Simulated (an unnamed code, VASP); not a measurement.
# Two plane-wave programs on Al2Cu

```
CELL_PARAMETERS angstrom
4.10518 0.00000 0.00000
0.00000 4.10518 0.00000
0.00000 0.00000 2.89131
ATOMIC_POSITIONS crystal
Al 0.50000 0.00000 0.50000
Al 0.00000 0.50000 0.50000
Cu 0.00000 0.00000 0.00000
```

Alike in both runs: task relaxation of cell and atoms; functional LDA; k mesh 8 × 8 × 12; occupations gaussian, width 0.1 eV; no spin polarisation.

```csv
,VASP,unnamed code
version,VASP 6.6.1,unnamed code
potentials or method,"VASP PAW LDA potentials, release 64 (Al, Cu), cutoff 600 eV","scalar-relativistic, plane waves, PAW"
valence electrons in the cell,17,25
```

The unnamed code gave:

- gap on the k mesh at the Fermi level, each at its own relaxed structure (eV): none
- relaxed volume (Å³/atom): 15.38
- relaxed cell length with the largest relative difference (Å): 4.051

Task: Estimate VASP's values.

Result: gap on the k mesh at the Fermi level, each at its own relaxed structure (eV): none; relaxed volume (Å³/atom): 15.43; relaxed cell length with the largest relative difference (Å): 4.056.

LDA's correlation is that of Perdew and Zunger in VASP and of Perdew and Wang (1992) in the unnamed code. A gap of «none» marks a metal or a gap that the smearing closes. VASP's potentials hold 17 valence electrons a cell and the unnamed code's 25, so a difference there can come from the potentials and not from the codes.

How long it took:

- unnamed code: 14 s of wall time on 4 threads of an Intel Xeon Platinum 8488C (Sapphire Rapids), started by `dft run input.yaml --threads 4 --pin off --max-ram 10240MiB --backend cpu --events-out ev --progress --plain --runs-dir out`.

Each time is that of a single run on a host shared with other jobs, which can slow it. The unnamed code's time covers its whole relaxation, of 8 steps. The unnamed code was a development build. These times show the scale of the cost.
